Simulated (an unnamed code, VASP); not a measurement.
## One calculation of CrCuO2, two programs

INCAR

```
SYSTEM = CrCuO2
PREC = Accurate ; ENCUT = 600
EDIFF = 1E-7 ; ISMEAR = 0
SIGMA = 0.05 ; LREAL = .False.
LASPH = .True. ; NELM = 200
ALGO = Normal ; ISIF = 3
LWAVE = .False. ; LCHARG = .False.
ISPIN = 2 ; MAGMOM = 4 1 0 0
LORBIT = 11 ; LMAXMIX = 4
GGA = PE ; IBRION = 2
NSW = 80 ; EDIFFG = -0.01
GGA_COMPAT = .False. ; NELMIN = 4
KPAR = 4
```

KPOINTS

```
regular mesh
0
Gamma
  14 14 14
  0 0 0
```

POSCAR

```
CrCuO2
1.0
    1.4916392529      0.8611983243      5.7189370162
   -1.4916392529      0.8611983243      5.7189370162
    0.0000000000     -1.7223966484      5.7189370162
Cr Cu O
1 1 2
Direct
    0.5000000000      0.5000000000      0.5000000000
    0.0000000000      0.0000000000      0.0000000000
    0.1079200000      0.1079200000      0.1079200000
    0.8920800000      0.8920800000      0.8920800000
```

Input for the unnamed code:

```yaml
crystal:
  lattice:
    - [1.4916392529, 0.8611983243, 5.7189370162]
    - [-1.4916392529, 0.8611983243, 5.7189370162]
    - [0.0, -1.7223966484, 5.7189370162]
  atoms:
    - { symbol: Cr, position: [0.5, 0.5, 0.5], spin: 4.0 }
    - { symbol: Cu, position: [0.0, 0.0, 0.0], spin: 1.0 }
    - { symbol: O, position: [0.10792, 0.10792, 0.10792] }
    - { symbol: O, position: [0.89208, 0.89208, 0.89208] }
basis:
  ecutwfc: 420
  ecutrho_ratio: 4
kpoints:
  mp_grid: { grid: [14, 14, 14] }
hamiltonian:
  xc: pbe
scf:
  occupations: { method: gaussian, width: 0.05 }
output:
  forces: true
  stress: true
  eigenvalues: true
  populations: true
magnetization:
  spin_polarized: true
relax:
  f_tol: 0.01
  max_steps: 60
  cell: { stress_tol: 0.04 }
```

Alike in both runs: task relaxation of cell and atoms; functional PBE; k mesh 14 × 14 × 14; occupations gaussian, width 0.05 eV; collinear spin.

```csv
,VASP,unnamed code
version,VASP 6.6.1,unnamed code
potentials or method,"VASP PAW PBE potentials, release 64 (Cr_pv, Cu, O)","scalar-relativistic, plane waves, PAW"
plane-wave cutoff (eV),600,420
valence electrons in the cell,35,45
```

The unnamed code gave:

| Quantity | Value |
| --- | --- |
| gap on the k mesh at the Fermi level, each at its own relaxed structure (eV) | 1.11 |
| net moment per atom (μB) | 0.75 |
| size of the moment on the site where the two differ most (μB) | 2.42 |
| relaxed volume (Å³/atom) | 11.21 |
| relaxed length of the cell vector where the two differ most in proportion (Å) | 5.963 |

What did VASP give for the same quantities?

gap on the k mesh at the Fermi level, each at its own relaxed structure (eV): 1.10; net moment per atom (μB): 0.75; size of the moment on the site where the two differ most (μB): 2.84; relaxed volume (Å³/atom): 11.24; relaxed length of the cell vector where the two differ most in proportion (Å): 5.976.

Site moments also hang on the region over which each program counts them. VASP's potentials hold 35 valence electrons a cell and the unnamed code's 45, so a difference there can come from the potentials and not from the codes.

Time and hardware:

- unnamed code: 89 s of wall time on 4 threads of an Arm Neoverse V2, started by `dft run input.yaml --threads 4 --pin off --max-ram 7168MiB --backend cpu --events-out ev --progress --plain --runs-dir out`.

Each time is that of a single run on a host shared with other jobs, which can slow it. The unnamed code's time covers its whole relaxation, of 7 steps. The unnamed code was a development build.
